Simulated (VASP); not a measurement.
# SnTe (Fm-3m) in VASP: single point with PBEsol

Aim: the single point of SnTe with PBEsol.

Everything below comes from runs of VASP 6.6.1. Logs are shortened: lines on timing, memory, paths and dates and some standing lists are left out, and cuts for length are marked.

## (1) The cell of the first run

Symmetry: Fm-3m, No. 225, cubic system. The conventional cell has a = 6.289 Å, b = 6.289 Å, c = 6.289 Å, α = 90.00°, β = 90.00°, γ = 90.00°. Sn (site symmetry m-3m) has 6 Te at 3.14 Å within 4.1 Å. Within 4.1 Å of Te (site symmetry m-3m) lie 6 Sn at 3.14 Å.

## (2) Single point, PBEsol

File INCAR:

```
PREC = Accurate
ENCUT = 500
EDIFF = 1E-6
ISMEAR = 0
SIGMA = 0.01
LREAL = False
LASPH = True
NELM = 120
ALGO = Normal
ISIF = 2
LWAVE = False
LCHARG = False
GGA = PS
NBANDS = 17
GGA_COMPAT = False
```

File KPOINTS:

```
regular mesh
0
Gamma
  6 6 6
```

File POSCAR:

```
SnTe
1.0
    0.0000000000      3.1444099997      3.1444099997
    3.1444099997      0.0000000000      3.1444099997
    3.1444099997      3.1444099997      0.0000000000
Sn Te
1 1
Direct
    0.0000000000      0.0000000000      0.0000000000
    0.5000000000      0.5000000000      0.5000000000
```

Potentials or basis: VASP PAW PBE potentials, release 64 (Sn_d, Te).

Run with:

```sh
$ cat potpaw_PBE.64/Sn_d/POTCAR potpaw_PBE.64/Te/POTCAR > POTCAR
$ mpirun -np 1 vasp_std > vasp.out
```

OUTCAR:

```text
PREC = Accurate
   ENCUT = 500
   EDIFF = 1E-6
   ISMEAR = 0
   LREAL = False
   LASPH = True
   NELM = 120
   ISIF = 2
   GGA = PS

 ion  position               nearest neighbor table
   1  0.000  0.000  0.000-   2 3.14   2 3.14   2 3.14   2 3.14   2 3.14   2 3.14
   2  0.500  0.500  0.500-   1 3.14   1 3.14   1 3.14   1 3.14   1 3.14   1 3.14

  LATTYP: Found a face centered cubic cell.
 ALAT       =     6.2888199994

  Lattice vectors:

 A1 = (   0.0000000000,   3.1444099997,   3.1444099997)
 A2 = (   3.1444099997,   0.0000000000,   3.1444099997)
 A3 = (   3.1444099997,   3.1444099997,   0.0000000000)

Analysis of symmetry for initial positions (statically):
=====================================================================
 Subroutine PRICEL returns:
 Original cell was already a primitive cell.

 Routine SETGRP: Setting up the symmetry group for a
 face centered cubic supercell.

 Subroutine GETGRP returns: Found 48 space group operations
 (whereof 48 operations were pure point group operations)
 out of a pool of 48 trial point group operations.

The static configuration has the point symmetry O_h .

Analysis of symmetry for dynamics (positions and initial velocities):
=====================================================================
 Subroutine PRICEL returns:
 Original cell was already a primitive cell.

 Routine SETGRP: Setting up the symmetry group for a
 face centered cubic supercell.

 Subroutine GETGRP returns: Found 48 space group operations
 (whereof 48 operations were pure point group operations)
 out of a pool of 48 trial point group operations.

The dynamic configuration has the point symmetry O_h .

 Subroutine INISYM returns: Found 48 space group operations
 (whereof 48 operations are pure point group operations),
 and found     1 'primitive' translations

----------------------------------------------------------------------------------------

                                     Primitive cell

  volume of cell :      62.1795

  direct lattice vectors                    reciprocal lattice vectors
     0.000000000  3.144410000  3.144410000    -0.159012343  0.159012343  0.159012343
     3.144410000  0.000000000  3.144410000     0.159012343 -0.159012343  0.159012343
     3.144410000  3.144410000  0.000000000     0.159012343  0.159012343 -0.159012343

  length of vectors
     4.446867267  4.446867267  4.446867267     0.275417456  0.275417456  0.275417456

  position of ions in fractional coordinates (direct lattice)
     0.000000000  0.000000000  0.000000000
     0.500000000  0.500000000  0.500000000

  ion indices of the primitive-cell ions
   primitive index   ion index
                 1           1
                 2           2

----------------------------------------------------------------------------------------

 KPOINTS: regular mesh

Automatic generation of k-mesh.
 Grid dimensions read from file:
 generate k-points for:    6    6    6

 Generating k-lattice:

  Cartesian coordinates                     Fractional coordinates (reciprocal lattice)
    -0.026502057  0.026502057  0.026502057     0.166666667  0.000000000  0.000000000
     0.026502057 -0.026502057  0.026502057     0.000000000  0.166666667  0.000000000
     0.026502057  0.026502057 -0.026502057     0.000000000  0.000000000  0.166666667

  Length of vectors
     0.045902909  0.045902909  0.045902909

  Shift w.r.t. Gamma in fractional coordinates (k-lattice)
     0.000000000  0.000000000  0.000000000

 Subroutine IBZKPT returns following result:
 ===========================================

 Found     16 irreducible k-points:

 Following reciprocal coordinates:
            Coordinates               Weight
  0.000000  0.000000  0.000000      1.000000
  0.166667  0.000000  0.000000      8.000000
  0.333333  0.000000  0.000000      8.000000
  0.500000  0.000000  0.000000      4.000000
  0.166667  0.166667  0.000000      6.000000
  0.333333  0.166667  0.000000     24.000000
[... 8 lines left out ...]
 -0.333333  0.333333  0.166667     24.000000
 -0.333333  0.500000  0.166667     12.000000
   k-points           NKPTS =     16   k-points in BZ     NKDIM =     16   number of bands    NBANDS=     17
   number of dos      NEDOS =    301   number of ions     NIONS =      2
   total plane-waves  NPLWV =  32768
   dimension x,y,z NGX =    32 NGY =   32 NGZ =   32
   dimension x,y,z NGXF=    64 NGYF=   64 NGZF=   64
   ions per type =               1   1
   NGX,Y,Z   is equivalent  to a cutoff of  11.96, 11.96, 11.96 a.u.
   NGXF,Y,Z  is equivalent  to a cutoff of  23.93, 23.93, 23.93 a.u.
 SYSTEM =  unknown system
   PREC   = accura    normal or accurate (medium, high low for compatibility)
   ISTART =      0    job   : 0-new  1-cont  2-samecut
   ICHARG =      2    charge: 1-file 2-atom 10-const
   ISPIN  =      1    spin polarized calculation?
   LNONCOLLINEAR =      F non collinear calculations
   LSORBIT =      F    spin-orbit coupling
   LASPH  =      T    aspherical Exc in radial PAW
   ENCUT  =  500.0 eV  36.75 Ry    6.06 a.u.   8.11  8.11  8.11*2*pi/ulx,y,z
   NELM   =    120;   NELMIN=  2; NELMDL= -5     # of ELM steps
   EDIFF  = 0.1E-05   stopping-criterion for ELM
   LREAL  =      F    real-space projection
   EDIFFG = 0.1E-04   stopping-criterion for IOM
   NSW    =      0    number of steps for IOM
   IBRION =     -1    ionic relax: 0-MD 1-quasi-New 2-CG
   NFREE  =      0    steps in history (QN), initial steepest desc. (CG)
   ISIF   =      2    stress and relaxation
   ISYM   =      2    0-nonsym 1-usesym 2-fastsym
   POTIM  = 0.5000    time-step for ionic-motion
   TEBEG  =    0.0;   TEEND  =   0.0 temperature during run
   PSTRESS=    0.0 pullay stress
   NELECT =      20.0000    total number of electrons
   NUPDOWN=      -1.0000    fix difference up-down
   EMIN   =  10.00;   EMAX   =-10.00  energy-range for DOS
   EFERMI =   0.00;   METHOD = LEGACY
   ISMEAR =     0;   SIGMA  =   0.01  broadening in eV -4-tet -1-fermi 0-gaus
   EFERMI_NEDOS =   21; number of points for ismear=-14 and -15
   IALGO  =     38    algorithm
   IMIX   =      4    mixing-type and parameters
     AMIX     =   0.40;   BMIX     =  1.00
     AMIX_MAG =   1.60;   BMIX_MAG =  1.00
  volume/ion in A,a.u.               =      31.09       209.80
  Fermi-wavevector in a.u.,A,eV,Ry     =   1.121680  2.119668 17.118389  1.258166
  Thomas-Fermi vector in A             =   2.258335
   LORBIT       =      0    0 simple, 1 ext, 2 COOP (PROOUT), +10 PAW based schemes
   GGA     = PS    functional components
   LHFCALC =     F    Hartree Fock is set to
   AEXX    =    0.0000 exact exchange contribution
   IVDW    =     0    specifies the selected vdW correction
   LEPSILON=     F    determine dielectric tensor
   LRPA    =     F    only Hartree local field effects (RPA)
 non-spin polarized calculation
 Gauss-broadening in eV      SIGMA  =   0.01
  energy-cutoff  :      500.00
  volume of cell :       62.18
 maximum number of plane-waves:      1596
   NGX = 17   NGY = 17   NGZ = 17

 number of electron      20.0000012 magnetization

 Free energy of the ion-electron system (eV)
  ---------------------------------------------------
  ext. energy  EPLUGINS =         0.00000000
  ---------------------------------------------------
  free energy    TOTEN  =        -8.34089017 eV

  energy without entropy =       -8.34089017  energy(sigma->0) =       -8.34089017

 E-fermi :   6.9332     XC(G=0):  -9.6845

 val. band max:        6.8211918494   @ k =   0.5000   0.0000   0.0000
 cond. band min:       6.9814002784   @ k =   0.5000   0.0000   0.0000
 fundamental gap:      0.1602084290
 Fermi energy:         6.9331740426

 k-point     1 :       0.0000    0.0000    0.0000
  band No.  band energies     occupation
      1     -14.9220      2.00000
      2     -14.9220      2.00000
      3     -14.9143      2.00000
      4     -14.9143      2.00000
      5     -14.9143      2.00000
      6      -5.9890      2.00000
[... 9 lines left out ...]
     16      11.5831      0.00000
     17      13.5477      0.00000

 k-point     2 :       0.1667    0.0000    0.0000
  band No.  band energies     occupation
      1     -14.9231      2.00000
      2     -14.9231      2.00000
      3     -14.9139      2.00000
      4     -14.9127      2.00000
      5     -14.9127      2.00000
      6      -5.7547      2.00000
[... 9 lines left out ...]
     16      12.1473      0.00000
     17      15.3249      0.00000

 k-point     3 :       0.3333    0.0000    0.0000
  band No.  band energies     occupation
      1     -14.9259      2.00000
      2     -14.9259      2.00000
      3     -14.9131      2.00000
      4     -14.9090      2.00000
      5     -14.9090      2.00000
      6      -5.1432      2.00000
[... 9 lines left out ...]
     16      13.6818      0.00000
     17      17.5234      0.00000

 k-point     4 :       0.5000    0.0000    0.0000
  band No.  band energies     occupation
      1     -14.9274      2.00000
      2     -14.9274      2.00000
      3     -14.9127      2.00000
      4     -14.9070      2.00000
      5     -14.9070      2.00000
      6      -4.6860      2.00000
[... 9 lines left out ...]
     16      15.7226      0.00000
     17      15.7226      0.00000
[... 183 lines left out ...]
      1     -14.9323      2.00000
      2     -14.9222      2.00000
      3     -14.9140      2.00000
      4     -14.9076      2.00000
      5     -14.9060      2.00000
      6      -4.7095      2.00000
[... 9 lines left out ...]
     16      15.2172      0.00000
     17      15.9084      0.00000

 k-point    15 :      -0.3333    0.3333    0.1667
  band No.  band energies     occupation
      1     -14.9328      2.00000
      2     -14.9233      2.00000
      3     -14.9109      2.00000
      4     -14.9099      2.00000
      5     -14.9044      2.00000
      6      -4.3960      2.00000
[... 9 lines left out ...]
     16      16.7405      0.00000
     17      16.8160      0.00000

 k-point    16 :      -0.3333    0.5000    0.1667
  band No.  band energies     occupation
      1     -14.9365      2.00000
      2     -14.9205      2.00000
      3     -14.9146      2.00000
      4     -14.9069      2.00000
      5     -14.9029      2.00000
      6      -4.3096      2.00000
[... 9 lines left out ...]
     16      16.9970      0.00000
     17      18.0889      0.00000

------------------------ aborting loop because EDIFF is reached ----------------------------------------

  FORCE on cell =-STRESS in cart. coord.  units (eV):
  Direction    XX          YY          ZZ          XY          YZ          ZX
  --------------------------------------------------------------------------------------
  -------------------------------------------------------------------------------------
  Total       -0.0369109     -0.0369109     -0.0369109      0.0000000     -0.0000000      0.0000000
  in kB       -0.9510814     -0.9510814     -0.9510814      0.0000000     -0.0000000      0.0000000
  external PRESSURE =      -0.9510814 kB  Pullay stress =       0.0000000 kB

 VOLUME and BASIS-vectors are now :
 -----------------------------------------------------------------------------
  energy-cutoff  :      500.00
  volume of cell :       62.18
      direct lattice vectors                 reciprocal lattice vectors
     0.000000000  3.144410000  3.144410000    -0.159012343  0.159012343  0.159012343
     3.144410000  0.000000000  3.144410000     0.159012343 -0.159012343  0.159012343
     3.144410000  3.144410000  0.000000000     0.159012343  0.159012343 -0.159012343

 POSITION                                       TOTAL-FORCE (eV/Angst)
 -----------------------------------------------------------------------------------
      0.00000      0.00000      0.00000        -0.000000      0.000000     -0.000000
      3.14441      3.14441      3.14441         0.000000     -0.000000      0.000000
 -----------------------------------------------------------------------------------
    total drift:                                0.000000     -0.000000     -0.000000

  FREE ENERGIE OF THE ION-ELECTRON SYSTEM (eV)
  ---------------------------------------------------
  free  energy   TOTEN  =        -8.3408901686 eV

  energy  without entropy=       -8.3408901686  energy(sigma->0) =       -8.34089017
```

Wall time 10 s (1 thread of Intel Xeon 8481C, shared host); peak memory 0.18 GiB.

Results:

| Quantity | Value |
| --- | --- |
| Free energy | -8.3409 eV |
| Pressure | -0.1 GPa |
| Band gap on the k mesh | 0.16 eV |

Levels at points of the mesh, in eV from the valence-band top:
```tsv
k point	band 7	band 8	band 9	band 10	band 11	band 12	band 13	band 14
(0.00, 0.00, 0.00)	-4.63	-2.09	-2.09	-2.09	3.40	3.40	3.40	4.76
(0.50, 0.00, 0.00)	-8.34	-1.75	-1.75	0.00	0.16	0.39	0.39	7.76
(0.50, 0.50, 0.00)	-6.45	-5.59	-3.72	-3.72	2.13	5.00	5.00	6.47
```

Caveat: semilocal functionals underestimate gaps, and a narrow one can read as zero; the PAW data sets were made with another functional, which shifts forces and pressure a little; spin-orbit coupling is left out, which moves the levels of the heavy elements.
